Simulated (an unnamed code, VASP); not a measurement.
Given: the input of a run of the unnamed code on AgI.

input.yaml

```yaml
crystal:
  lattice:
    - [0.0, 3.2579343995, 3.2579343995]
    - [3.2579343995, 0.0, 3.2579343995]
    - [3.2579343995, 3.2579343995, 0.0]
  atoms:
    - { symbol: I, position: [0.75, 0.75, 0.75] }
    - { symbol: Ag, position: [0.0, 0.0, 0.0] }
kpoints:
  mp_grid: { grid: [7, 7, 7] }
scf:
  occupations: { method: fermi_dirac, width: 0.05 }
hamiltonian:
  xc: pbe
  pseudopotentials: { kind: all_electron, lapw: { basis_error: 0.0005 } }
output:
  forces: true
  stress: true
  eigenvalues: true
```

Potentials or basis: all-electron LAPW, scalar-relativistic.

Command:

```console
$ dft run input.yaml --threads 1 --pin off --max-ram 3072MiB --backend cpu --events-out ev --progress --plain --runs-dir out
```

Set up the same calculation for VASP 6.6.1. Potentials there: VASP PAW PBE potentials, release 64 (I, Ag).

As run (the cutoff follows the program's own potentials):

The input INCAR:

```
SYSTEM = AgI
ALGO = Normal ; EDIFF = 1E-6
ENCUT = 500 ; GGA = PE
GGA_COMPAT = .FALSE. ; ISIF = 2
ISMEAR = -1 ; LASPH = .TRUE.
LCHARG = .TRUE. ; LELF = .TRUE.
LREAL = .FALSE. ; LVHAR = .TRUE.
LWAVE = .FALSE. ; NBANDS = 16
NELM = 120 ; PREC = Accurate
SIGMA = 0.05
```

KPOINTS

```
k-points
0
G
  7 7 7
  0 0 0
```

POSCAR

```
AgI
1.0
    0.0000000000      3.2579343995      3.2579343995
    3.2579343995      0.0000000000      3.2579343995
    3.2579343995      3.2579343995      0.0000000000
I Ag
1 1
Direct
    0.7500000000      0.7500000000      0.7500000000
    0.0000000000      0.0000000000      0.0000000000
```

Potentials or basis: VASP PAW PBE potentials, release 64 (I, Ag).

Command:

```console
$ cat potpaw_PBE.64/I/POTCAR potpaw_PBE.64/Ag/POTCAR > POTCAR
$ mpirun -np 1 vasp_std > vasp.out
```

Both were run:

|  | VASP | unnamed code | unnamed code less VASP |
| --- | --- | --- | --- |
| gap on the k mesh at the Fermi level (eV) | 1.34 | 1.34 | -0.003 |
| least direct gap on the mesh (eV) | 1.34 | 1.34 | -0.003 |
| pressure (GPa) | 1.5 | 1.5 | +0.06 |

The unnamed code ran all-electron here, and VASP with PAW potentials.

Neither program's run includes spin-orbit coupling.

Time and hardware:

|  | unnamed code | VASP |
| --- | --- | --- |
| wall time | 8.2 s | not given |
| run on | 1 thread | 1 core |
| processor | Intel Xeon 6975P-C (Granite Rapids) | Intel Xeon 8259CL |
| launch command | `dft run input.yaml --threads 1 --pin off --max-ram 3072MiB --backend cpu --events-out ev --progress --plain --runs-dir out` | `mpirun -np 1 vasp_std > vasp.out` |

Each run was timed once on a host shared with other jobs, which can slow it. A time includes anything else that the run computed. The unnamed code was a development build. These times show the scale of the cost.
